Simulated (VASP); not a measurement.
A run of VASP 6.6.1 is set up as follows.

Contents of INCAR:

```
PREC = Accurate
ENCUT = 520
EDIFF = 1E-6
ISMEAR = 0
SIGMA = 0.05
LREAL = False
LASPH = True
NELM = 120
ALGO = Normal
ISIF = 2
LWAVE = False
LCHARG = True
LDIPOL = True
IDIPOL = 3
DIPOL = 0.5 0.5 0.652
GGA = PE
IVDW = 12
LELF = True
LVHAR = True
LVACPOTAV = True
NBANDS = 21
GGA_COMPAT = False
NELMDL = -8
```

Contents of KPOINTS:

```
Automatic mesh
0
Gamma
  3 3 1
```

The input POSCAR:

```
HCF3
1.0
    6.5094894494      0.0000000000      0.0000000000
    0.0000000000      5.2564237887      0.0000000000
    0.0000000000      0.0000000000     26.1468471004
F C H
3 1 1
Direct
    0.2408612964      0.6042148802      0.6373053204
    0.1367300121      0.8461577881      0.7005473823
   -0.0868869612      0.6933344898      0.6462417386
    0.1037306305      0.7938986866      0.6511960866
    0.1276620275      0.9590241394      0.6259210403
```

Potentials or basis: VASP PAW PBE potentials, release 64 (F, C, H).

The run is started by

```console
$ cat potpaw_PBE.64/F/POTCAR potpaw_PBE.64/C/POTCAR potpaw_PBE.64/H/POTCAR > POTCAR
$ mpirun -np 1 vasp_std > vasp.out
```

(1) Estimate the dispersion energy per atom.

(2) Predict the ionisation potential of the upper face.

(3) Predict the largest force.

(4) What does it give for the gap between the frontier levels?

Results:

(1) -0.011 eV.

(2) 10.08 eV.

(3) 1.072 eV/Å.

(4) 8.60 eV (least direct gap 8.66 eV).

The PBE+D3(BJ) single point behind this (5 atoms in its input) took 3.8 min of wall time on one MPI rank of Intel Xeon Platinum 8259CL (Skylake/Cascade Lake). The host was shared with other jobs.
